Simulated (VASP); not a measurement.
Runs of VASP 6.6.1 on Al2Pt. The structure is that of space group Fm-3m (No. 225), or close to it. The cells are those of the table. 

```tsv
cell	gap on the mesh (eV)	pressure (GPa)
a = 4.138 Å, angles 61.3°, 3 atoms	none	-3.4
a = 4.200, b = 4.200, c = 4.221 Å, angles 59.8, 59.8, 60.3°, 3 atoms	none	-6.1
a = 4.221, b = 4.221, c = 4.263 Å, angles 59.7, 59.7, 60.7°, 3 atoms	none	-8.3
a = 4.137, b = 4.137, c = 4.095 Å, angles 60.3, 60.3, 59.3°, 3 atoms	none	(a)
```

Alike in all rows: task electric field gradients; level LDA; potentials or basis VASP PAW LDA potentials, release 64 (Al, Pt); no spin polarisation; k mesh 12 × 12 × 12; cutoff (eV) 520; smearing fermi-dirac 0.08 eV.

Task: Estimate the missing entries.

Result: (a) 2.1.

Caveats: spin-orbit coupling is left out, which moves the levels of the heavy elements; the cell stands under tension (at least some runs).

A k mesh can miss the band edges, and the runs leave out spin-orbit coupling on Pt.

A gap of «none» marks levels without a gap at the run's occupations.

Run times: 4 timed runs behind this (inputs of 3 atoms) needed 61 to 69 s of wall time each, on one MPI rank of AMD EPYC 9R45 (Zen 5). Launch command: `mpirun -np 1 vasp_std > vasp.out`. The hosts were shared with other jobs.
